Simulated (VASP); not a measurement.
NaAl2:

```xyz
3
Lattice="4.5351 0.0000 0.0000 -2.2675 3.9275 0.0000 0.0000 0.0000 2.8829" Properties=species:S:1:pos:R:3 pbc="T T T"
Na    0.0000    0.0000    0.0000
Al    0.0000    2.6183    1.4414
Al    2.2675    1.3092    1.4414
```

| Item | Value |
| --- | --- |
| Program | VASP 6.6.1 |
| Task | relaxation of cell and atoms |
| Functional | PBE |
| Potentials or basis | VASP PAW PBE potentials, release 64 (Na_pv, Al) |
| Cutoff | 500 eV |
| k mesh | 6 × 6 × 6 |
| Occupations | gaussian, width 0.1 eV |
| Spin | no spin polarisation |

At the start: pressure 11.8 GPa; volume 17.12 Å³/atom.

Q: Where does the relaxation end?

A: Over 8 steps the energy falls by 139.3 meV/atom and the volume is 21.31 Å³/atom (+24.5 %); space group P6/mmm (No. 191, to 0.1 Å) before and after.

Step by step:
| step | energy change (eV) | largest force (eV/Å) | pressure (GPa) | volume (Å³) |
| --- | --- | --- | --- | --- |
| 1 | 0.0000 | 0.0000 | 11.77 | 51.35 |
| 2 | -0.3386 | 0.0000 | 0.44 | 61.27 |
| 3 | -0.3406 | 0.0000 | -0.30 | 62.39 |
| 4 | -0.3751 | 0.0000 | -0.17 | 62.64 |
| 5 | -0.4167 | 0.0000 | 0.50 | 63.18 |
| 6 | -0.4170 | 0.0000 | 0.43 | 63.15 |
| 7 | -0.4170 | 0.0000 | 0.40 | 63.14 |
| 8 | -0.4178 | 0.0000 | -0.09 | 63.94 |

Final structure:
```cif
data_structure
_symmetry_space_group_name_H-M 'P 1'
_symmetry_Int_Tables_number 1
_cell_length_a 4.6798
_cell_length_b 4.6798
_cell_length_c 3.3714
_cell_angle_alpha 90.000
_cell_angle_beta 90.000
_cell_angle_gamma 120.000
_cell_volume 63.94
loop_
_atom_site_label
_atom_site_type_symbol
_atom_site_fract_x
_atom_site_fract_y
_atom_site_fract_z
_atom_site_occupancy
Na1 Na 0.00000 0.00000 0.00000 1
Al1 Al 0.33333 0.66667 0.50000 1
Al2 Al 0.66667 0.33333 0.50000 1
```

Caveat: the k points lie up to 0.31 Å⁻¹ apart in the final cell, too coarse for converged energies and pressures of a metal; the volume moved by over 15 % at a fixed basis, so the end points are rough.

The PBE cell relaxation behind this (3 atoms in its input) took 72 s of wall time on one MPI rank of Intel Xeon 8481C. Command: `mpirun -np 1 vasp_std > vasp.out`. The host was shared with other jobs, which can slow a run.
